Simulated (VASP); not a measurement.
# InP (F-43m) in VASP: elastic constants with LDA

Aim: the elastic constants of InP with LDA.

Everything below comes from runs of VASP 6.6.1. Logs are shortened: lines on timing, memory, paths and dates and some standing lists are left out, and cuts for length are marked.

### 1 The cell of the first run

It takes space group F-43m (No. 216, cubic). Conventional cell: a = 5.904 Å, b = 5.904 Å, c = 5.904 Å, α = 90.00°, β = 90.00°, γ = 90.00°. Within 3.4 Å of In (site symmetry -43m) lie 4 P at 2.56 Å. Within 3.4 Å of P (site symmetry -43m) lie 4 In at 2.56 Å.

### 2 Elastic constants, LDA

Contents of INCAR:

```
ALGO = Normal
EDIFF = 1E-8
ENCUT = 600
GGA = CA
IBRION = 6
ISIF = 3
ISMEAR = 0
LASPH = True
LCHARG = False
LREAL = False
LWAVE = False
NBANDS = 16
NELM = 60
NFREE = 2
NSW = 1
POTIM = 0.015
PREC = Accurate
SIGMA = 0.01
```

Contents of KPOINTS:

```
k-points
0
Gamma
  10 10 10
```

Contents of POSCAR:

```
InP
1.0
    0.0000000000      2.9519763900      2.9519763900
    2.9519763900      0.0000000000      2.9519763900
    2.9519763900      2.9519763900      0.0000000000
In P
1 1
Direct
    0.0000000000      0.0000000000      0.0000000000
    0.7500000000      0.7500000000      0.7500000000
```

Potentials or basis: VASP PAW LDA potentials, release 64 (In_d, P).

The run is started by

```console
cat potpaw_LDA.64/In_d/POTCAR potpaw_LDA.64/P/POTCAR > POTCAR
mpirun -np 1 vasp_std > vasp.out
```

OUTCAR:

```text
EDIFF = 1E-8
   ENCUT = 600
   GGA = CA
   IBRION = 6
   ISIF = 3
   ISMEAR = 0
   LASPH = True
   LREAL = False
   NELM = 60
   NFREE = 2
   NSW = 1
   POTIM = 0.015
   PREC = Accurate

 ion  position               nearest neighbor table
   1  0.000  0.000  0.000-   2 2.56   2 2.56   2 2.56   2 2.56
   2  0.750  0.750  0.750-   1 2.56   1 2.56   1 2.56   1 2.56

  LATTYP: Found a face centered cubic cell.
 ALAT       =     5.9039527800

  Lattice vectors:

 A1 = (   0.0000000000,   2.9519763900,   2.9519763900)
 A2 = (   2.9519763900,   0.0000000000,   2.9519763900)
 A3 = (   2.9519763900,   2.9519763900,   0.0000000000)

Analysis of symmetry for initial positions (statically):
=====================================================================
 Subroutine PRICEL returns:
 Original cell was already a primitive cell.

 Routine SETGRP: Setting up the symmetry group for a
 face centered cubic supercell.

 Subroutine GETGRP returns: Found 24 space group operations
 (whereof 24 operations were pure point group operations)
 out of a pool of 48 trial point group operations.

The static configuration has the point symmetry T_d .

Analysis of symmetry for dynamics (positions and initial velocities):
=====================================================================
 Subroutine PRICEL returns:
 Original cell was already a primitive cell.

 Routine SETGRP: Setting up the symmetry group for a
 face centered cubic supercell.

 Subroutine GETGRP returns: Found 24 space group operations
 (whereof 24 operations were pure point group operations)
 out of a pool of 48 trial point group operations.

The dynamic configuration has the point symmetry T_d .

 Subroutine INISYM returns: Found 24 space group operations
[... 348 lines left out ...]
      1      -9.3760      2.00000
      2      -9.3728      2.00000
      3      -9.3691      2.00000
      4      -9.2282      2.00000
      5      -9.2282      2.00000
      6      -6.6278      2.00000
[... 433 lines left out ...]
      3      -9.2978      2.00000
      4      -9.2613      2.00000
      5      -9.2030      2.00000
      6      -4.9978      2.00000
[... 8 lines left out ...]
     15      15.3557      0.00000
     16      17.2249      0.00000

 [... further k-points ...]

------------------------ aborting loop because EDIFF is reached ----------------------------------------

  FORCE on cell =-STRESS in cart. coord.  units (eV):
  Direction    XX          YY          ZZ          XY          YZ          ZX
  --------------------------------------------------------------------------------------
  -------------------------------------------------------------------------------------
  Total       -0.8054471     -0.8032429     -0.8032429      0.0000000     -0.1014652      0.0000000
  in kB      -25.0829696    -25.0143278    -25.0143278      0.0000000     -3.1597952      0.0000000
  external PRESSURE =     -25.0372084 kB  Pullay stress =       0.0000000 kB
[... 17 lines left out ...]
  FREE ENERGIE OF THE ION-ELECTRON SYSTEM (eV)
  ---------------------------------------------------
  free  energy   TOTEN  =        -9.6578789915 eV

  energy  without entropy=       -9.6578789915  energy(sigma->0) =       -9.65787899

 INTERNAL STRAIN TENSORS FROM STRAINED CELLS
 ============================================

 INTERNAL STRAIN TENSOR FOR ION    1 for displacements in x,y,z  (eV/Angst):
          X           Y           Z          XY          YZ          ZX
  --------------------------------------------------------------------------------
  x    -0.00000     0.00000    -0.00000     0.00000    -6.77841    -0.00000
  y    -0.00000     0.00000    -0.00000     0.00000    -0.00000    -6.77877
  z     0.00000     0.00000    -0.00000    -6.77867     0.00000    -0.00000

 INTERNAL STRAIN TENSORS FROM DISPLACED ATOMS
 ============================================

 INTERNAL STRAIN TENSOR FOR ION    1 for displacements in x,y,z  (eV/Angst):
          X           Y           Z          XY          YZ          ZX
  --------------------------------------------------------------------------------
  x     0.00000     0.00000     0.00000     0.00000    -6.77936     0.00000
  y    -0.00000     0.00000    -0.00000     0.00000     0.00000    -6.77936
  z     0.00000     0.00000     0.00000    -6.77936     0.00000     0.00000

 INTERNAL STRAIN TENSOR FOR ION    2 for displacements in x,y,z  (eV/Angst):
          X           Y           Z          XY          YZ          ZX
  --------------------------------------------------------------------------------
  x     0.00000     0.00000     0.00000     0.00000     6.76901     0.00000
  y     0.00000     0.00000     0.00000     0.00000     0.00000     6.76901
  z     0.00000     0.00000     0.00000     6.76901     0.00000     0.00000

 Eigenvectors and eigenvalues of the dynamical matrix
 ----------------------------------------------------

   1 f  =    8.620972 THz    54.167164 2PiTHz  287.564667 cm-1    35.653459 meV
             X         Y         Z           dx          dy          dz
      0.000000  0.000000  0.000000     0.000000    0.456562   -0.062237
      4.427965  4.427965  4.427965    -0.000000   -0.879379    0.119875
[... 21 lines left out ...]
   6 f/i=    0.001351 THz     0.008489 2PiTHz    0.045067 cm-1     0.005588 meV
             X         Y         Z           dx          dy          dz
      0.000000  0.000000  0.000000     0.817228   -0.338596   -0.071891
      4.427965  4.427965  4.427965     0.424294   -0.175794   -0.037325

--------------------------------------------------------------------------------------------------------

 ELASTIC MODULI CONTR FROM IONIC RELAXATION (kBar)
 Direction    XX          YY          ZZ          XY          YZ          ZX
 --------------------------------------------------------------------------------
 XX          -0.0000      0.0000      0.0000      0.0000     -0.0000     -0.0000
 YY           0.0000     -0.0000     -0.0000      0.0000      0.0000     -0.0000
 ZZ           0.0000     -0.0000     -0.0000     -0.0000      0.0000     -0.0000
 XY           0.0000      0.0000     -0.0000   -192.6926      0.0000     -0.0000
 YZ          -0.0000      0.0000      0.0000      0.0000   -192.6926     -0.0000
 ZX          -0.0000     -0.0000     -0.0000     -0.0000      0.0000   -192.6926
 --------------------------------------------------------------------------------

 TOTAL ELASTIC MODULI (kBar)
 Direction    XX          YY          ZZ          XY          YZ          ZX
 --------------------------------------------------------------------------------
 XX         919.9274    469.0503    469.0503     -0.0000     -0.0000     -0.0000
 YY         469.0503    919.9274    469.0503      0.0000      0.0000     -0.0000
 ZZ         469.0503    469.0503    919.9274      0.0000     -0.0000     -0.0000
 XY          -0.0000      0.0000      0.0000    443.5794      0.0000     -0.0000
 YZ          -0.0000      0.0000     -0.0000      0.0000    443.5794     -0.0000
 ZX          -0.0000     -0.0000     -0.0000     -0.0000      0.0000    443.5794
 --------------------------------------------------------------------------------
```

Run time: 29 min. Hardware: 1 thread of AMD EPYC 9R45 (Zen 5), shared host; peak memory 0.51 GiB.

Results:

| Quantity | Value |
| --- | --- |
| Elastic constants C11, C12, C44 | 89, 44, 44 GPa |
| Voigt bulk modulus | 59 GPa |
| Highest phonon frequency at Γ, LO-TO splitting left out | 288 cm⁻¹ |

Phonon frequencies in cm⁻¹ (negative: imaginary):
```
              q point        frequencies
(0.000, 0.000, 0.000)  0 0 0 288 288 288
```

Elastic tensor in Voigt notation (GPa, in the Cartesian axes of the cell as first typed):
```
89 44 44  0  0  0
44 89 44  0  0  0
44 44 89  0  0  0
 0  0  0 44  0  0
 0  0  0  0 44  0
 0  0  0  0  0 44
```

Clamped-ion elastic tensor (GPa):
```
89 44 44  0  0  0
44 89 44  0  0  0
44 44 89  0  0  0
 0  0  0 64  0  0
 0  0  0  0 64  0
 0  0  0  0  0 64
```

Pressure term: the cell is under a tension of 2.5 GPa (a pressure of −2.5 GPa), the mean of the first three numbers on the first "in kB" line of OUTCAR. That line isn't among those quoted here. By the convention of its IBRION = 6 tables, VASP leaves the pressure out of the nine constants of the upper-left block (C11, C12, …, C33). The slopes of stress against strain, which give the moduli and decide stability, include it. So 2.5 GPa was taken from those nine, and the others, such as C44, are unchanged. That makes C11 89 GPa in place of 92, and the Voigt bulk modulus 59 GPa in place of 62. The table in the OUTCAR excerpt is as VASP printed it.

Caveat: the cell is under stress, which shifts elastic constants; spin-orbit coupling is left out, which moves the levels of the heavy elements.
